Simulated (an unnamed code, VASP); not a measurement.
**One calculation of SiC, two programs**

The input POSCAR:

```
SiC
1.0
    2.6201228660      0.0000000000      0.0000000000
    0.0000000000      2.6201228660      0.0000000000
    0.0000000000      0.0000000000      2.6201228660
Si C
1 1
Direct
    0.0000000000      0.0000000000      0.0000000000
    0.5000000000      0.5000000000      0.5000000000
```

The input INCAR.step1:

```
ALGO = Normal ; EDIFF = 1E-5
ENCUT = 660 ; GGA = PE
GGA_COMPAT = False ; ISMEAR = 1
LASPH = True ; LCHARG = False
LREAL = False ; LWAVE = True
NBANDS = 11 ; NELM = 120
PREC = Accurate ; SIGMA = 0.001
```

The input INCAR.step2:

```
ALGO = Normal ; EDIFF = 1E-6
ENCUT = 660 ; GGA_COMPAT = False
ISIF = 2 ; ISMEAR = 1
ISTART = 1 ; LASPH = True
LCHARG = False ; LMIXTAU = True
LREAL = False ; LWAVE = False
METAGGA = R2SCAN ; NBANDS = 11
NELM = 120 ; PREC = Accurate
SIGMA = 0.001
```

Contents of KPOINTS:

```
k-points
0
Gamma
  6 6 6
```

Input for the unnamed code:

```yaml
crystal:
  lattice:
    - [2.620122866, 0.0, 0.0]
    - [0.0, 2.620122866, 0.0]
    - [0.0, 0.0, 2.620122866]
  atoms:
    - { symbol: Si, position: [0.0, 0.0, 0.0] }
    - { symbol: C, position: [0.5, 0.5, 0.5] }
kpoints:
  mp_grid: { grid: [6, 6, 6] }
hamiltonian:
  xc: r2scan
scf:
  occupations: { method: methfessel_paxton, width: 0.001 }
  n_extra_bands: 4
output:
  forces: true
  stress: true
  eigenvalues: true
```

Alike in both runs: task single point; functional r2SCAN; k mesh 6 × 6 × 6; occupations methfessel-paxton of order 1, width 0.001 eV; no spin polarisation.

|  | VASP | unnamed code |
| --- | --- | --- |
| version | VASP 6.6.1 | unnamed code |
| potentials or method | VASP PAW PBE potentials, release 64 (Si, C) | plane waves |
| plane-wave cutoff (eV) | 660 | 500 |
| valence electrons in the cell | 8 | 8 |

|  | VASP | unnamed code | unnamed code less VASP |
| --- | --- | --- | --- |
| pressure (GPa) | -0.3 | -0.4 | -0.09 |

VASP's potentials were made for PBE, not for r2SCAN.

The k mesh is coarse, so the values compare programs but aren't converged.

How long it took:

- unnamed code: 3.1 s of wall time on 4 threads (processor not recorded), started by `dft run input.yaml --threads 4 --pin off --max-ram 3686MiB --backend cpu --events-out ev --progress --plain --runs-dir out`.

Each run was timed once on a shared host, so it is rough. A time includes anything else that the run computed. The unnamed code was a development build. These times show the scale of the cost.
